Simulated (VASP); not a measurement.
# Mg3C (P6_3/mmc) in VASP: notebook

Mg3C is run at these levels: PBE; tasks: single point.

Everything below comes from runs of VASP 6.6.1. Logs are shortened: lines on timing, memory, paths and dates and some standing lists are left out, and cuts for length are marked.

## (1) The cell of the first run

It takes space group P6_3/mmc (No. 194, hexagonal). The conventional cell has a = 5.702 Å, b = 5.702 Å, c = 4.577 Å, α = 90.00°, β = 90.00°, γ = 120.00°. Mg (site symmetry mm2) has 4 C at 2.82 to 2.85 Å and 8 Mg at 2.82 to 2.86 Å within 3.7 Å. Within 3.7 Å of C (site symmetry -6m2) lie 12 Mg at 2.82 to 2.85 Å.

## (2) Single point, PBE

The input, INCAR:

```
PREC = Accurate ; ENCUT = 600
EDIFF = 1E-6 ; ISMEAR = 0
SIGMA = 0.1 ; LREAL = F
LASPH = T ; NELM = 120
ALGO = Normal ; ISIF = 2
LWAVE = F ; LCHARG = F
GGA = PE ; NBANDS = 20
GGA_COMPAT = F
```

The input, KPOINTS:

```
regular mesh
0
Gamma
  6 6 4
```

The input, POSCAR:

```
Mg3C
1.0
    5.7021741371      0.0000000000      0.0000000000
   -2.8510870685      4.9382276595      0.0000000000
    0.0000000000      0.0000000000      4.5768745466
Mg C
6 2
Direct
    0.8330000000      0.6660000000      0.2500000000
    0.1670000000      0.8330000000      0.7500000000
    0.3340000000      0.1670000000      0.2500000000
    0.1670000000      0.3340000000      0.7500000000
    0.8330000000      0.1670000000      0.2500000000
    0.6660000000      0.8330000000      0.7500000000
    0.3333333333      0.6666666667      0.2500000000
    0.6666666667      0.3333333333      0.7500000000
```

Potentials or basis: VASP PAW PBE potentials, release 64 (Mg, C).

The run is started by

```
cat potpaw_PBE.64/Mg/POTCAR potpaw_PBE.64/C/POTCAR > POTCAR
mpirun -np 1 vasp_std > vasp.out
```

OUTCAR:

```text
PREC = Accurate
   ENCUT = 600
   EDIFF = 1E-6
   ISMEAR = 0
   LREAL = F
   LASPH = T
   NELM = 120
   ISIF = 2
   GGA = PE

 ion  position               nearest neighbor table
   1  0.833  0.666  0.250-   8 2.82   8 2.82   6 2.82   6 2.82   2 2.82   2 2.82   5 2.85   3 2.85
                             7 2.85   7 2.85   5 2.86   3 2.86
   2  0.167  0.833  0.750-   7 2.82   7 2.82   3 2.82   3 2.82   1 2.82   1 2.82   4 2.85   6 2.85
                             8 2.85   8 2.85   4 2.86   6 2.86
   3  0.334  0.167  0.250-   8 2.82   8 2.82   2 2.82   2 2.82   4 2.82   4 2.82   1 2.85   5 2.85
                             7 2.85   7 2.85   1 2.86   5 2.86
   4  0.167  0.334  0.750-   7 2.82   7 2.82   3 2.82   3 2.82   5 2.82   5 2.82   2 2.85   6 2.85
                             8 2.85   8 2.85   2 2.86   6 2.86
   5  0.833  0.167  0.250-   8 2.82   8 2.82   6 2.82   6 2.82   4 2.82   4 2.82   1 2.85   3 2.85
                             7 2.85   7 2.85   1 2.86   3 2.86
   6  0.666  0.833  0.750-   7 2.82   7 2.82   5 2.82   5 2.82   1 2.82   1 2.82   4 2.85   2 2.85
                             8 2.85   8 2.85   4 2.86   2 2.86
   7  0.333  0.667  0.250-   2 2.82   2 2.82   4 2.82   4 2.82   6 2.82   6 2.82   3 2.85   1 2.85
                             5 2.85   5 2.85   3 2.85   1 2.85
   8  0.667  0.333  0.750-   5 2.82   5 2.82   1 2.82   1 2.82   3 2.82   3 2.82   6 2.85   4 2.85
                             2 2.85   2 2.85   6 2.85   4 2.85

  LATTYP: Found a hexagonal cell.
 ALAT       =     5.7021741371
 C/A-ratio  =     0.8026542923

  Lattice vectors:

 A1 = (   5.7021741371,   0.0000000000,   0.0000000000)
 A2 = (  -2.8510870685,   4.9382276595,   0.0000000000)
 A3 = (   0.0000000000,   0.0000000000,   4.5768745466)

Analysis of symmetry for initial positions (statically):
=====================================================================
 Subroutine PRICEL returns:
 Original cell was already a primitive cell.

 Routine SETGRP: Setting up the symmetry group for a
 hexagonal supercell.

 Subroutine GETGRP returns: Found 24 space group operations
 (whereof 12 operations were pure point group operations)
 out of a pool of 24 trial point group operations.

The static configuration has the point symmetry D_3d.
 The point group associated with its full space group is D_6h.

Analysis of symmetry for dynamics (positions and initial velocities):
=====================================================================
 Subroutine PRICEL returns:
 Original cell was already a primitive cell.

 Routine SETGRP: Setting up the symmetry group for a
 hexagonal supercell.

 Subroutine GETGRP returns: Found 24 space group operations
 (whereof 12 operations were pure point group operations)
[... 121 lines left out ...]
   PSTRESS=    0.0 pullay stress
   NELECT =      20.0000    total number of electrons
   NUPDOWN=      -1.0000    fix difference up-down
   EMIN   =  10.00;   EMAX   =-10.00  energy-range for DOS
   EFERMI =   0.00;   METHOD = LEGACY
   ISMEAR =     0;   SIGMA  =   0.10  broadening in eV -4-tet -1-fermi 0-gaus
   EFERMI_NEDOS =   21; number of points for ismear=-14 and -15
   IALGO  =     38    algorithm
   IMIX   =      4    mixing-type and parameters
     AMIX     =   0.40;   BMIX     =  1.00
     AMIX_MAG =   1.60;   BMIX_MAG =  1.00
  volume/ion in A,a.u.               =      16.11       108.71
  Fermi-wavevector in a.u.,A,eV,Ry     =   0.879747  1.662481 10.530302  0.773955
  Thomas-Fermi vector in A             =   2.000013
   LORBIT       =      0    0 simple, 1 ext, 2 COOP (PROOUT), +10 PAW based schemes
   GGA     = PE    functional components
   LHFCALC =     F    Hartree Fock is set to
   AEXX    =    0.0000 exact exchange contribution
   IVDW    =     0    specifies the selected vdW correction
   LEPSILON=     F    determine dielectric tensor
   LRPA    =     F    only Hartree local field effects (RPA)
 non-spin polarized calculation
 Gauss-broadening in eV      SIGMA  =   0.10
  energy-cutoff  :      600.00
  volume of cell :      128.88
 maximum number of plane-waves:      4320
 NGX is ok and might be reduce to    48

 number of electron      20.0000000 magnetization

 Free energy of the ion-electron system (eV)
  ---------------------------------------------------
  ext. energy  EPLUGINS =         0.00000000
  ---------------------------------------------------
  free energy    TOTEN  =       -20.56447824 eV

  energy without entropy =      -20.55551323  energy(sigma->0) =      -20.55999574

 E-fermi :   4.0807     XC(G=0):  -9.4870

 val. band max:        3.8973479623   @ k =   0.3333   0.3333   0.0000
 cond. band min:       4.1164295866   @ k =   0.3333   0.1667   0.0000
 fundamental gap:      0.2190816243
 Fermi energy:         4.0806675333

 k-point     1 :       0.0000    0.0000    0.0000
  band No.  band energies     occupation
      1      -6.5314      2.00000
      2      -4.8302      2.00000
      3      -0.8047      2.00000
      4       0.5523      2.00000
      5       0.5523      2.00000
      6       0.9946      2.00000
[... 472 lines left out ...]
     19       9.7821      0.00000
     20       9.7821      0.00000

------------------------ aborting loop because EDIFF is reached ----------------------------------------

  FORCE on cell =-STRESS in cart. coord.  units (eV):
  Direction    XX          YY          ZZ          XY          YZ          ZX
  --------------------------------------------------------------------------------------
  -------------------------------------------------------------------------------------
  Total       -1.4908720     -1.4908720     -1.2701576     -0.0000000      0.0000000      0.0000000
  in kB      -18.5340504    -18.5340504    -15.7901987     -0.0000000      0.0000000      0.0000000
  external PRESSURE =     -17.6194332 kB  Pullay stress =       0.0000000 kB

 VOLUME and BASIS-vectors are now :
 -----------------------------------------------------------------------------
  energy-cutoff  :      600.00
  volume of cell :      128.88
      direct lattice vectors                 reciprocal lattice vectors
     5.702174137  0.000000000  0.000000000     0.175371705  0.101250901  0.000000000
    -2.851087069  4.938227659  0.000000000     0.000000000  0.202501802  0.000000000
     0.000000000  0.000000000  4.576874547     0.000000000  0.000000000  0.218489712

 POSITION                                       TOTAL-FORCE (eV/Angst)
 -----------------------------------------------------------------------------------
      2.85109      3.28886      1.14422        -0.000000     -0.900291      0.000000
     -1.42269      4.11354      3.43266         0.779675     -0.450146     -0.000000
      1.42839      0.82468      1.14422         0.779675      0.450146      0.000000
      0.00000      1.64937      3.43266         0.000000      0.900291     -0.000000
      4.27378      0.82468      1.14422        -0.779675      0.450146      0.000000
      1.42269      4.11354      3.43266        -0.779675     -0.450146     -0.000000
     -0.00000      3.29215      1.14422        -0.000000     -0.000000      0.000000
      2.85109      1.64608      3.43266         0.000000     -0.000000      0.000000
 -----------------------------------------------------------------------------------
    total drift:                               -0.000000      0.000000     -0.000000

  FREE ENERGIE OF THE ION-ELECTRON SYSTEM (eV)
  ---------------------------------------------------
  free  energy   TOTEN  =       -20.5644782421 eV

  energy  without entropy=      -20.5555132349  energy(sigma->0) =      -20.55999574
```

stdout:

```text
POSCAR found type information on POSCAR MgC
 POSCAR found :  2 types and       8 ions
 scaLAPACK will be used
 LDA part: xc-table for (Slater+PW92), standard interpolation
 POSCAR, INCAR and KPOINTS ok, starting setup
 FFT: planning ... GRIDC
 FFT: planning ... GRID_SOFT
 FFT: planning ... GRID
 WAVECAR not read
 entering main loop
```

Run time: 66 s. Hardware: 1 thread of Intel Xeon 8481C, shared host; peak memory 0.31 GiB.

Results:

| Property | Result |
| --- | --- |
| Free energy | -20.5645 eV |
| Pressure | -1.8 GPa |
| Largest force | 0.900 eV/Å |
| Band gap on the k mesh | zero (bands 10 and 11 overlap by 0.63 eV) |

Forces on the atoms (eV/Å):
```
Mg   0.000 -0.900  0.000
Mg   0.780 -0.450  0.000
Mg   0.780  0.450  0.000
Mg   0.000  0.900  0.000
Mg  -0.780  0.450  0.000
Mg  -0.780 -0.450  0.000
C    0.000  0.000  0.000
C    0.000  0.000  0.000
```

Levels at points of the mesh, in eV from the Fermi level:
```csv
k point,band 6,band 7,band 8,band 9,band 10,band 11,band 12,band 13,band 14,band 15
"(0.00, 0.00, 0.00)",-3.09,-2.89,-2.89,-0.93,-0.83,0.13,1.43,1.55,1.55,2.75
"(0.50, 0.00, 0.00)",-2.30,-1.90,-1.79,-1.23,0.23,0.26,0.39,1.36,1.59,2.70
"(0.00, 0.00, 0.50)",-2.63,-2.63,-2.63,-2.15,-2.15,0.30,0.30,0.30,0.30,3.74
"(0.50, 0.00, 0.50)",-3.71,-3.09,-3.09,-0.44,-0.44,1.26,1.26,2.49,2.49,3.55
```

## (3) Single point, PBE

This run uses another cell than the first one, of 19.68 Å³/atom.

The input, INCAR:

```
SYSTEM = Mg3C
PREC = Accurate
ENCUT = 600
EDIFF = 1E-6
ISMEAR = 0
SIGMA = 0.1
LREAL = .False.
LASPH = .True.
NELM = 120
ALGO = Normal
ISIF = 2
LWAVE = .False.
LCHARG = .False.
GGA = PE
NBANDS = 20
GGA_COMPAT = .False.
```

The input, KPOINTS:

```
regular mesh
0
Gamma
  3 3 6
  0 0 0
```

The input, POSCAR:

```
Mg3C
1.0
    7.7001160390      0.0000000000      0.0000000000
   -3.8500580195      6.6684961019      0.0000000000
    0.0000000000      0.0000000000      3.0657891305
Mg C
6 2
Direct
    0.7911828499      0.5823656997      0.2500000000
    0.2088171501      0.7911828499      0.7500000000
    0.4176343003      0.2088171501      0.2500000000
    0.2088171501      0.4176343003      0.7500000000
    0.7911828499      0.2088171501      0.2500000000
    0.5823656997      0.7911828499      0.7500000000
    0.3333333333      0.6666666667      0.2500000000
    0.6666666667      0.3333333333      0.7500000000
```

Potentials or basis: VASP PAW PBE potentials, release 64 (Mg, C).

The run is started by

```
cat potpaw_PBE.64/Mg/POTCAR potpaw_PBE.64/C/POTCAR > POTCAR
mpirun -np 1 vasp_std > vasp.out
```

Wall time 37 s (1 thread of Intel Xeon 8481C, shared host); peak memory 0.31 GiB.

Results (log left out):

| Property | Result |
| --- | --- |
| Free energy | -22.9899 eV |
| Pressure | -0.1 GPa |
| Largest force | 0.008 eV/Å |
| Band gap on the k mesh | zero (bands 10 and 11 overlap by 1.00 eV) |

Forces in eV/Å, atoms in the order of the input:
```
Mg   0.000 -0.008  0.000
Mg   0.007 -0.004  0.000
Mg   0.007  0.004  0.000
Mg   0.000  0.008  0.000
Mg  -0.007  0.004  0.000
Mg  -0.007 -0.004  0.000
C    0.000  0.000  0.000
C    0.000  0.000  0.000
```

Stress tensor (GPa, compression positive):
```
-0.20  0.00  0.00
 0.00 -0.20  0.00
 0.00  0.00  0.03
```

Levels at points of the mesh, in eV from the Fermi level:
```
           k point  band 8  band 9  band 10  band 11  band 12  band 13
(0.00, 0.00, 0.00)   -0.61   -0.61     0.42     0.51     1.40     1.72
(0.00, 0.00, 0.50)   -2.05   -0.12    -0.12     1.06     1.06     1.06
```

## (4) Single point, PBE

This run uses another cell than the first one, of 20.52 Å³/atom.

The input, INCAR:

```
PREC = Accurate
ENCUT = 600
EDIFF = 1E-6
ISMEAR = 0
SIGMA = 0.1
LREAL = False
LASPH = True
NELM = 120
ALGO = Normal
ISIF = 2
LWAVE = False
LCHARG = False
GGA = PE
NBANDS = 20
GGA_COMPAT = False
```

The input, KPOINTS:

```
regular mesh
0
Gamma
  6 6 4
```

The input, POSCAR:

```
Mg3C
1.0
    8.0358603746      0.0000000000      0.0000000000
   -4.0179301873      6.9592592257      0.0000000000
    0.0000000000      0.0000000000      2.9348982135
Mg C
6 2
Direct
    0.7886588796      0.5773177593      0.2500000000
    0.2113411204      0.7886588796      0.7500000000
    0.4226822407      0.2113411204      0.2500000000
    0.2113411204      0.4226822407      0.7500000000
    0.7886588796      0.2113411204      0.2500000000
    0.5773177593      0.7886588796      0.7500000000
    0.3333333333      0.6666666667      0.2500000000
    0.6666666667      0.3333333333      0.7500000000
```

Potentials or basis: VASP PAW PBE potentials, release 64 (Mg, C).

The run is started by

```
cat potpaw_PBE.64/Mg/POTCAR potpaw_PBE.64/C/POTCAR > POTCAR
mpirun -np 1 vasp_std > vasp.out
```

OUTCAR:

```text
PREC = Accurate
   ENCUT = 600
   EDIFF = 1E-6
   ISMEAR = 0
   LREAL = False
   LASPH = True
   NELM = 120
   ISIF = 2
   GGA = PE

 ion  position               nearest neighbor table
   1  0.789  0.577  0.250-   8 2.24   8 2.24   3 2.94   5 2.94   6 3.29   6 3.29   2 3.29   2 3.29

   2  0.211  0.789  0.750-   7 2.24   7 2.24   6 2.94   4 2.94   1 3.29   1 3.29   3 3.29   3 3.29

[... 701 lines left out ...]
  Total       -0.2512275     -0.2512275     -0.0039425      0.0000000      0.0000000      0.0000000
  in kB       -2.4523892     -2.4523892     -0.0384856      0.0000000      0.0000000      0.0000000
  external PRESSURE =      -1.6477547 kB  Pullay stress =       0.0000000 kB

 VOLUME and BASIS-vectors are now :
 -----------------------------------------------------------------------------
  energy-cutoff  :      600.00
  volume of cell :      164.13
      direct lattice vectors                 reciprocal lattice vectors
     8.035860375  0.000000000  0.000000000     0.124442182  0.071846727  0.000000000
    -4.017930187  6.959259226  0.000000000     0.000000000  0.143693455  0.000000000
     0.000000000  0.000000000  2.934898213     0.000000000  0.000000000  0.340727319

 POSITION                                       TOTAL-FORCE (eV/Angst)
 -----------------------------------------------------------------------------------
      4.01793      4.01770      0.73372        -0.000000     -0.009314      0.000000
     -1.47047      5.48848      2.20117         0.008066     -0.004657     -0.000000
      2.54746      1.47078      0.73372         0.008066      0.004657      0.000000
      0.00000      2.94156      2.20117        -0.000000      0.009314     -0.000000
      5.48840      1.47078      0.73372        -0.008066      0.004657      0.000000
      1.47047      5.48848      2.20117        -0.008066     -0.004657      0.000000
     -0.00000      4.63951      0.73372        -0.000000     -0.000000      0.000000
      4.01793      2.31975      2.20117         0.000000      0.000000      0.000000
 -----------------------------------------------------------------------------------
    total drift:                                0.000000     -0.000000      0.000000

  FREE ENERGIE OF THE ION-ELECTRON SYSTEM (eV)
  ---------------------------------------------------
  free  energy   TOTEN  =       -23.1265627087 eV

  energy  without entropy=      -23.1131314910  energy(sigma->0) =      -23.11984710
```

OSZICAR:

```text
N       E                     dE             d eps       ncg     rms          rms(c)
DAV:   1     0.520846287533E+02    0.52085E+02   -0.73453E+03   840   0.855E+02
DAV:   2    -0.206504558809E+02   -0.72735E+02   -0.66219E+02  1128   0.125E+02
DAV:   3    -0.319663055672E+02   -0.11316E+02   -0.11150E+02  1024   0.457E+01
DAV:   4    -0.322428875581E+02   -0.27658E+00   -0.27629E+00  1044   0.857E+00
DAV:   5    -0.322473537904E+02   -0.44662E-02   -0.44650E-02  1028   0.105E+00    0.137E+01
DAV:   6    -0.240920416650E+02    0.81553E+01   -0.45295E+01   992   0.272E+01    0.646E+00
DAV:   7    -0.231885597845E+02    0.90348E+00   -0.45300E+00   920   0.933E+00    0.306E+00
DAV:   8    -0.231556534842E+02    0.32906E-01   -0.13343E+00   916   0.482E+00    0.101E+00
DAV:   9    -0.231272615785E+02    0.28392E-01   -0.71262E-02  1016   0.137E+00    0.329E-01
DAV:  10    -0.231267964010E+02    0.46518E-03   -0.11972E-02   940   0.618E-01    0.216E-01
DAV:  11    -0.231270457043E+02   -0.24930E-03   -0.13106E-03  1100   0.184E-01    0.113E-01
DAV:  12    -0.231265517047E+02    0.49400E-03   -0.11678E-03  1052   0.144E-01    0.201E-02
DAV:  13    -0.231265647781E+02   -0.13073E-04   -0.26049E-04   928   0.708E-02    0.123E-02
DAV:  14    -0.231265626190E+02    0.21591E-05   -0.59179E-06  1016   0.114E-02    0.314E-03
DAV:  15    -0.231265627087E+02   -0.89723E-07   -0.58329E-07   536   0.329E-03
   1 F= -.23126563E+02 E0= -.23119847E+02  d E =-.134312E-01
```

Wall time 95 s (1 thread of Intel Xeon 8481C, shared host); peak memory 0.33 GiB.

What came out:

| Quantity | Value |
| --- | --- |
| Free energy | -23.1266 eV |
| Pressure | -0.2 GPa |
| Largest force | 0.009 eV/Å |
| Band gap on the k mesh | zero (bands 10 and 11 overlap by 1.52 eV) |

Forces in eV/Å, atoms in the order of the input:
```
Mg   0.000 -0.009  0.000
Mg   0.008 -0.005  0.000
Mg   0.008  0.005  0.000
Mg   0.000  0.009  0.000
Mg  -0.008  0.005  0.000
Mg  -0.008 -0.005  0.000
C    0.000  0.000  0.000
C    0.000  0.000  0.000
```

Caveat: the k points lie up to 0.54 Å⁻¹ apart, too coarse for converged energies and pressures of a metal.

## (5) The runs side by side

| cell | k mesh | gap on the mesh (eV) | pressure (GPa) | largest force (eV/Å) |
| --- | --- | --- | --- | --- |
| a = 5.702, b = 5.702, c = 4.577 Å, angles 90.0, 90.0, 120.0°, 8 atoms, atomic positions A | 6 × 6 × 4 | none | -1.8 | 0.90 |
| a = 7.700, b = 7.700, c = 3.066 Å, angles 90.0, 90.0, 120.0°, 8 atoms, atomic positions B | 3 × 3 × 6 | none | -0.1 | 0.01 |
| a = 8.036, b = 8.036, c = 2.935 Å, angles 90.0, 90.0, 120.0°, 8 atoms, atomic positions C | 6 × 6 × 4 | none | -0.2 | 0.01 |

Alike in all rows: task single point; level PBE; potentials or basis VASP PAW PBE potentials, release 64 (Mg, C); no spin polarisation; cutoff (eV) 600; smearing gaussian 0.1 eV.

Caveats: some runs use coarse meshes.

Total energies depend on the potentials used, so only differences within one code and one set of settings carry meaning.

The gap in the log of VASP goes by the Fermi energy; the results here count the filled bands.